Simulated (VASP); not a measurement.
Write the native input for VASP 6.6.1 that does the following.

- Task: single point
- Functional: PBEsol
- Potentials or basis: VASP PAW PBE potentials, release 64 (Ta_pv, N)
- Cutoff: 600 eV
- k mesh: 14 × 14 × 14
- Occupations: gaussian, width 0.15 eV
- Spin: no spin polarisation
- Dipole correction: no
- Further INCAR settings: ALGO = Normal; EDIFF = 1e-06; NBANDS = 15

The structure of TaN lies in POSCAR:

```
TaN
1.0
    0.0337207861      2.2125964685      2.4298082438
    2.1609265913      0.0487839769      2.4147450530
    2.2217202299      2.2583269163     -0.0120096617
Ta N
1 1
Direct
    0.5076919547      0.5085522132      0.5061638170
   -0.0076919547     -0.0085522132     -0.0061638170
```

This cell differs from its parent crystal: atoms moved at random and the cell strained at random.

One way to write it, as run:

INCAR

```
SYSTEM = TaN
PREC = Accurate ; ENCUT = 600
EDIFF = 1E-6 ; ISMEAR = 0
SIGMA = 0.15 ; LREAL = .FALSE.
LASPH = .TRUE. ; NELM = 120
ALGO = Normal ; ISIF = 2
LWAVE = .FALSE. ; LCHARG = .FALSE.
GGA = PS ; NBANDS = 15
GGA_COMPAT = .FALSE.
```

KPOINTS

```
Automatic mesh
0
G
  14 14 14
  0 0 0
```

Potentials or basis: VASP PAW PBE potentials, release 64 (Ta_pv, N).

The run is started by

```sh
$ cat potpaw_PBE.64/Ta_pv/POTCAR potpaw_PBE.64/N/POTCAR > POTCAR
$ mpirun -np 1 vasp_std > vasp.out
```

Results of the run:

The pressure is -21.3 GPa. The largest force is 0.741 eV/Å and the band gap on the k mesh is zero (bands 8 and 9 overlap by 3.12 eV).

Caveat: the cell differs from its parent crystal (atoms moved at random and the cell strained at random); the stress differs along the axes, from -34 to -11 GPa; the PAW data sets were made with another functional, which shifts forces and pressure a little; spin-orbit coupling is left out, which moves the levels of the heavy elements.

Wall time 6 min on 1 thread of Oxide Virtual Turin-like Processor, on a shared host, peak memory 0.63 GiB.
